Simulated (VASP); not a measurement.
Wanted: the native input for a VASP 6.6.1 run.

| Property | Result |
| --- | --- |
| Task | single point |
| Functional | r2SCAN |
| Potentials or basis | VASP PAW PBE potentials, release 64 (Rh_sv_GW) |
| Cutoff | 680 eV |
| k mesh | 20 × 20 × 20 |
| Occupations | gaussian, width 0.05 eV |
| Spin | no spin polarisation |
| Dipole correction | no |
| Further INCAR settings | ALGO = Normal; EDIFF = 1e-06; NBANDS = 14 |

The system is Rh.

```
Rh
1.0
    -1.51331    1.51331    1.51331
     1.51331   -1.51331    1.51331
     1.51331    1.51331   -1.51331
Rh
1
Direct
  0.00000 0.00000 0.00000
```

This isn't the form of Rh at room conditions, which is fcc.

These files were run (other wordings do the same):

POSCAR

```
Rh
1.0
   -1.5133115790      1.5133115790      1.5133115790
    1.5133115790     -1.5133115790      1.5133115790
    1.5133115790      1.5133115790     -1.5133115790
Rh
1
Direct
    0.0000000000      0.0000000000      0.0000000000
```

INCAR.step1

```
SYSTEM = Rh
  PREC = Accurate
  ENCUT = 680
  ISMEAR = 0
  SIGMA = 0.05
  LREAL = .FALSE.
  LASPH = .TRUE.
  NELM = 120
  NBANDS = 14
  GGA = PE
  ALGO = Normal
  EDIFF = 1E-5
  LWAVE = .TRUE.
  LCHARG = .FALSE.
  GGA_COMPAT = .FALSE.
```

INCAR.step2

```
SYSTEM = Rh
  PREC = Accurate
  ENCUT = 680
  EDIFF = 1E-6
  ISMEAR = 0
  SIGMA = 0.05
  LREAL = .FALSE.
  LASPH = .TRUE.
  NELM = 120
  ALGO = Normal
  ISIF = 2
  LWAVE = .FALSE.
  LCHARG = .FALSE.
  METAGGA = R2SCAN
  LMIXTAU = .TRUE.
  NBANDS = 14
  ISTART = 1
  GGA_COMPAT = .FALSE.
```

KPOINTS

```
regular mesh
0
G
  20 20 20
  0 0 0
```

Potentials or basis: VASP PAW PBE potentials, release 64 (Rh_sv_GW).

Run with:

```console
$ cat potpaw_PBE.64/Rh_sv_GW/POTCAR > POTCAR
$ cp INCAR.step1 INCAR
$ mpirun -np 1 vasp_std > vasp.out
$ cp INCAR.step2 INCAR
$ mpirun -np 1 vasp_std > vasp.out
```

Results of the run:

| Quantity | Value |
| --- | --- |
| Pressure | 4.6 GPa |
| Band gap on the k mesh | zero (an odd number of electrons rules out a gap without spin polarisation) |

Caveat: the cell stands under pressure; the PAW data sets were made with another functional, which shifts forces and pressure a little.

It took 2.1 min on 1 thread of Intel(R) Xeon(R) Platinum 8488C (Sapphire Rapids), with other jobs on the host, peak memory 0.23 GiB.
